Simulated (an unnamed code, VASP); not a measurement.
One calculation of PbO2, two programs

```
Pb O
1.0
     0.00000    2.67313    2.67313
     2.67313    0.00000    2.67313
     2.67313    2.67313    0.00000
Pb O
1 2
Direct
  0.00000 0.00000 0.00000
  0.25000 0.25000 0.25000
  0.75000 0.75000 0.75000
```

Alike in both runs: task single point; functional PBEsol; k mesh 14 × 14 × 14; occupations gaussian, width 0.1 eV; no spin polarisation.

|  | VASP | unnamed code |
| --- | --- | --- |
| version | VASP 6.6.1 | unnamed code |
| potentials or method | VASP PAW PBE potentials, release 64 (Pb_d, O) | scalar-relativistic, plane waves, PAW |
| plane-wave cutoff (eV) | 520 | 420 |
| valence electrons in the cell | 26 | 26 |

|  | VASP | unnamed code | unnamed code less VASP |
| --- | --- | --- | --- |
| gap on the k mesh at the Fermi level (eV) | none | none | - |
| pressure (GPa) | -1.2 | -1.5 | -0.24 |

VASP's potentials were made for PBE, not for PBEsol. A gap of «none» marks a metal or a gap that the smearing closes.

Neither program's run includes spin-orbit coupling.

Time and hardware:

- unnamed code: 3.5 s of wall time on 1 thread (processor not recorded), started by `dft run input.yaml --threads 1 --pin off --max-ram 1331MiB --backend cpu --events-out ev --progress --plain --runs-dir out`.

Each run was timed once on a host shared with other jobs, which can slow it. A run may also have computed things that aren't shown. The unnamed code was a development build.
